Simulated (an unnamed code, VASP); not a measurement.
# CdH2O2 in VASP and in the unnamed code

```
CELL_PARAMETERS angstrom
3.56826 0.00000 0.00000
-1.78413 3.09020 0.00000
0.00000 0.00000 4.57333
ATOMIC_POSITIONS crystal
Cd 0.00000 0.00000 0.00000
H 0.66667 0.33333 0.55096
H 0.33333 0.66667 0.44904
O 0.66667 0.33333 0.75937
O 0.33333 0.66667 0.24063
```

Change from the starting cell: strain +0.015 along x and y, -0.015 along z, atoms carried along.

Alike in both runs: task single point; functional PBEsol; k mesh 9 × 9 × 6; occupations gaussian, width 0.05 eV; no spin polarisation.

|  | VASP | unnamed code |
| --- | --- | --- |
| version | VASP 6.6.1 | unnamed code |
| potentials or method | VASP PAW PBE potentials, release 64 (Cd, H, O) | scalar-relativistic, plane waves, PAW |
| plane-wave cutoff (eV) | 520 | 420 |
| valence electrons in the cell | 26 | 34 |

The unnamed code gave:

```
gap on the k mesh at the Fermi level (eV)                     : 1.60
least direct gap on the mesh (eV)                             : 1.98
pressure (GPa)                                                : -0.7
traceless stress, the component that is largest in VASP (GPa) : 6.33
rms of the force components (eV/Å)                            : 0.698
```

**Question.** What did VASP give for the same quantities?

**Answer.** gap on the k mesh at the Fermi level (eV): 1.59; least direct gap on the mesh (eV): 1.97; pressure (GPa): 0.1; traceless stress, the component that is largest in VASP (GPa): 6.86; rms of the force components (eV/Å): 0.767.

VASP's potentials were made for PBE, not for PBEsol. Atom by atom the forces differ by 0.073 eV/Å (rms over components). With one functional, cell and mesh, what is left measures potentials, basis and numerics. VASP's potentials hold 26 valence electrons a cell and the unnamed code's 34, so a difference there can come from the potentials and not from the codes.
